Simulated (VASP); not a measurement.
Set up this calculation in VASP 6.6.1, as the native input.

```
Task                   : single point
Functional             : PBE
Potentials or basis    : VASP PAW PBE potentials, release 64 (Mn_pv, Sb)
Cutoff                 : 520 eV
k mesh                 : 12 × 12 × 8
Occupations            : gaussian, width 0.05 eV
Spin                   : no spin polarisation
Dipole correction      : no
Further INCAR settings : ALGO = Normal; EDIFF = 1e-06; NBANDS = 26
```

The structure of MnSb lies in POSCAR:

```
MnSb
1.0
    4.1185275600      0.0000000000      0.0000000000
   -2.0592637800      3.5667494931      0.0000000000
    0.0000000000      0.0000000000      4.8044609997
Mn Sb
2 2
Direct
    0.0000000000      0.0000000000      0.0000000000
    0.0000000000      0.0000000000      0.5000000000
    0.3333333333      0.6666666667      0.2500000000
    0.6666666667      0.3333333333      0.7500000000
```

One way to write it, as run:

INCAR

```
  PREC = Accurate
  ENCUT = 520
  EDIFF = 1E-6
  ISMEAR = 0
  SIGMA = 0.05
  LREAL = False
  LASPH = True
  NELM = 60
  ALGO = Normal
  ISIF = 2
  LWAVE = False
  LCHARG = False
  GGA = PE
  NBANDS = 26
```

KPOINTS

```
Automatic mesh
0
Gamma
  12 12 8
```

Potentials or basis: VASP PAW PBE potentials, release 64 (Mn_pv, Sb).

The run is started by

```console
$ cat potpaw_PBE.64/Mn_pv/POTCAR potpaw_PBE.64/Sb/POTCAR > POTCAR
$ mpirun -np 1 vasp_std > vasp.out
```

Results of the run:

| Item | Value |
| --- | --- |
| Pressure | -0.1 GPa |
| Band gap on the k mesh | zero (bands 18 and 19 overlap by 0.95 eV) |

Caveat: spin-orbit coupling is left out, which moves the levels of the heavy elements; the run has no spin polarisation.

Wall time 89 s on 1 thread of AMD EPYC 9R45 96-Core Processor (Zen 5), with other jobs on the host, peak memory 0.26 GiB.
